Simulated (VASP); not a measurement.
A run of VASP 6.6.1 is set up as follows.

The input INCAR:

```
  ALGO = Normal
  EDIFF = 1E-7
  EDIFFG = -0.08
  ENCUT = 600
  GGA = PE
  GGA_COMPAT = False
  IBRION = 2
  ISIF = 3
  ISMEAR = 0
  LASPH = True
  LCHARG = False
  LREAL = False
  LWAVE = False
  NELM = 120
  NELMIN = 4
  NSW = 36
  PREC = Accurate
  SIGMA = 0.2
```

Contents of KPOINTS:

```
k-points
0
Gamma
  4 4 4
```

File POSCAR:

```
Be7S
1.0
    5.1843970200      0.0000000000      0.0000000000
   -2.5921985100      4.4898195200      0.0000000000
    0.0000000000      0.0000000000      4.2571725100
Be S
7 1
Direct
    0.0007110000      0.5003555000      0.0000000000
    0.4996445000      0.5003555000      0.0000000000
    0.4996445000      0.9992890000      0.0000000000
    0.1673700100      0.3347400100      0.5000000000
    0.1673700100      0.8326299900      0.5000000000
    0.6652599900      0.8326299900      0.5000000000
    0.6666666700      0.3333333300      0.5000000000
    0.0000000000      0.0000000000      0.0000000000
```

Potentials or basis: VASP PAW PBE potentials, release 64 (Be, S).

Run with:

```console
$ cat potpaw_PBE.64/Be/POTCAR potpaw_PBE.64/S/POTCAR > POTCAR
$ mpirun -np 1 vasp_std > vasp.out
```

Task: What does it give for the relaxed cell?

Result: a = 4.485 Å, b = 4.485 Å, c = 4.320 Å, α = 90.00°, β = 90.00°, γ = 120.00°.

Task: Predict the space group after relaxing (to 0.1 Å).

Result: P-6m2 (No. 187).

Task: What does it give for the relaxed volume?

Result: 9.41 Å³/atom.

Task: Predict the band gap on the k mesh.

Result: Zero (bands 10 and 11 overlap by 2.92 eV).

The path:
```csv
step,energy change (eV),largest force (eV/Å),pressure (GPa),volume (Å³)
1,0.0000,0.3672,-18.06,99.09
2,-1.8019,0.1538,-7.20,80.35
3,-2.0420,0.1353,0.44,73.87
4,-2.0507,0.1276,2.50,72.48
5,-2.3074,0.2004,3.80,71.79
6,-2.3396,0.2085,5.01,71.42
7,-2.4026,0.0254,0.18,74.86
8,-2.4031,0.0437,-0.30,75.26
```

Caveat: the k points lie up to 0.40 Å⁻¹ apart in the final cell, too coarse for converged energies and pressures of a metal; the volume moved by over 15 % at a fixed basis, so the end points are rough; the relaxation stopped at a loose force limit of 0.08 eV/Å, so its end isn't a converged minimum.

Time and hardware: the PBE cell relaxation behind this (8 atoms in its input) took 5.9 min of wall time on one MPI rank of Intel Xeon 8481C. The host was shared with other jobs, which can slow a run.
